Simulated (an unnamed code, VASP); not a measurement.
**Two plane-wave programs on NaCl**

Contents of INCAR:

```
PREC = Accurate
ENCUT = 600
EDIFF = 1E-7
ISMEAR = -1
SIGMA = 0.05
LREAL = False
LASPH = True
NELM = 60
ALGO = Normal
ISIF = 3
LWAVE = False
LCHARG = False
IBRION = 2
NSW = 60
EDIFFG = -0.01
```

KPOINTS

```
regular mesh
0
Gamma
  8 8 8
```

Contents of POSCAR:

```
NaCl
1.0
    3.5021900000      0.0000000000      0.0000000000
    0.0000000000      3.5021900000      0.0000000000
    0.0000000000      0.0000000000      3.5021900000
Cl Na
1 1
Direct
    0.5000000000      0.5000000000      0.5000000000
    0.0000000000      0.0000000000      0.0000000000
```

input.yaml

```yaml
crystal:
  lattice:
    - [3.50219, 0.0, 0.0]
    - [0.0, 3.50219, 0.0]
    - [0.0, 0.0, 3.50219]
  atoms:
    - { symbol: Cl, position: [0.5, 0.5, 0.5] }
    - { symbol: Na, position: [0.0, 0.0, 0.0] }
hamiltonian:
  xc: lda
  pseudopotentials: { kind: paw }
kpoints:
  mp_grid: { grid: [8, 8, 8] }
scf:
  occupations: { method: fermi_dirac, width: 0.05 }
output:
  forces: true
  stress: true
  write_density: true
  write_potential: true
  elf: true
  volumetric_format: npy
relax:
  f_tol: 0.01
  max_steps: 40
  cell: { stress_tol: 0.05 }
```

Alike in both runs: task relaxation of cell and atoms; functional LDA; k mesh 8 × 8 × 8; occupations fermi-dirac, width 0.05 eV; no spin polarisation.

```csv
,VASP,unnamed code
version,VASP 6.6.1,unnamed code
potentials or method,"VASP PAW LDA potentials, release 64 (Cl, Na_pv)",unnamed-code PAW
plane-wave cutoff (eV),600,420
valence electrons in the cell,14,16
```

|  | VASP | unnamed code | unnamed code less VASP |
| --- | --- | --- | --- |
| gap on the k mesh at the Fermi level, each at its own relaxed structure (eV) | 4.02 | 4.00 | -0.013 |
| relaxed volume (Å³/atom) | 19.11 | 19.13 | +0.024 |
| relaxed length of the cell vector where the two differ most in proportion (Å) | 3.368 | 3.370 | +0.0014 |

LDA's correlation is that of Perdew and Zunger in VASP and of Perdew and Wang (1992) in the unnamed code. VASP's potentials hold 14 valence electrons a cell and the unnamed code's 16, so a difference there can come from the potentials and not from the codes.

Noted on the unnamed code's run: the plane-wave basis is chosen anew once the cell has moved, so the energies of steps on either side of that aren't comparable.

Cost of the runs:

- unnamed code: 4.2 s of wall time on 2 threads of an Intel Xeon at 2.7 GHz, started by `dft run input.yaml --threads 2 --pin off --max-ram 5632MiB --backend cpu --events-out ev --progress --plain --runs-dir out`.

Each run was timed once on a host shared with other jobs, which can slow it. The unnamed code's time covers its whole relaxation, of 5 steps. The unnamed code was a development build. These times show the scale of the cost.
